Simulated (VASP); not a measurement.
# Si5PdW: single point with PBE

The system is Si5PdW.

```
Si Pd W
1.0
     6.56195    0.00000    0.00000
     0.00000    6.56195    0.00000
     0.00000    0.00000    4.45430
Si Pd W
5 1 1
Direct
  0.50000 0.50000 0.00000
  0.83270 0.50000 0.00000
  0.16730 0.50000 0.00000
  0.50000 0.83270 0.00000
  0.50000 0.16730 0.00000
  0.00000 0.00000 0.00000
  0.50000 0.50000 0.50000
```

The cell was generated, and may not be a known phase.

```json
{
  "Program": "VASP 6.6.1",
  "Task": "single point",
  "Functional": "PBE",
  "Potentials or basis": "VASP PAW PBE potentials, release 64 (Si, Pd, W_sv)",
  "Cutoff": "500 eV",
  "k mesh": "3 × 3 × 4",
  "Occupations": "gaussian, width 0.2 eV",
  "Spin": "no spin polarisation",
  "Dipole correction": "no",
  "Further INCAR settings": "ALGO = Normal; EDIFF = 1e-06; NBANDS = 31"
}
```

| Item | Value |
| --- | --- |
| Pressure | 0.3 GPa |
| Largest force | 0.025 eV/Å |
| Band gap on the k mesh | zero (bands 22 and 23 overlap by 0.63 eV) |

Forces on the atoms (eV/Å):
```
Si   0.000  0.000  0.000
Si   0.025  0.000  0.000
Si  -0.025  0.000  0.000
Si   0.000  0.025  0.000
Si   0.000 -0.025  0.000
Pd   0.000  0.000  0.000
W    0.000  0.000  0.000
```

Stress tensor (GPa, compression positive):
```
0.36 0.00 0.00
0.00 0.36 0.00
0.00 0.00 0.15
```

Levels at points of the mesh, in eV from the Fermi level:
```csv
k point,band 18,band 19,band 20,band 21,band 22,band 23,band 24,band 25,band 26,band 27
"(0.00, 0.00, 0.00)",-0.93,-0.88,-0.79,-0.79,-0.75,0.14,0.43,1.02,1.37,1.63
"(0.00, 0.00, 0.50)",-0.97,-0.70,-0.50,-0.50,-0.22,-0.12,-0.09,0.34,0.34,1.20
```

It took 87 s on 1 thread of Intel Xeon 8481C (shared host), peak memory 0.27 GiB.

Caveat: spin-orbit coupling is left out, which moves the levels of the heavy elements.
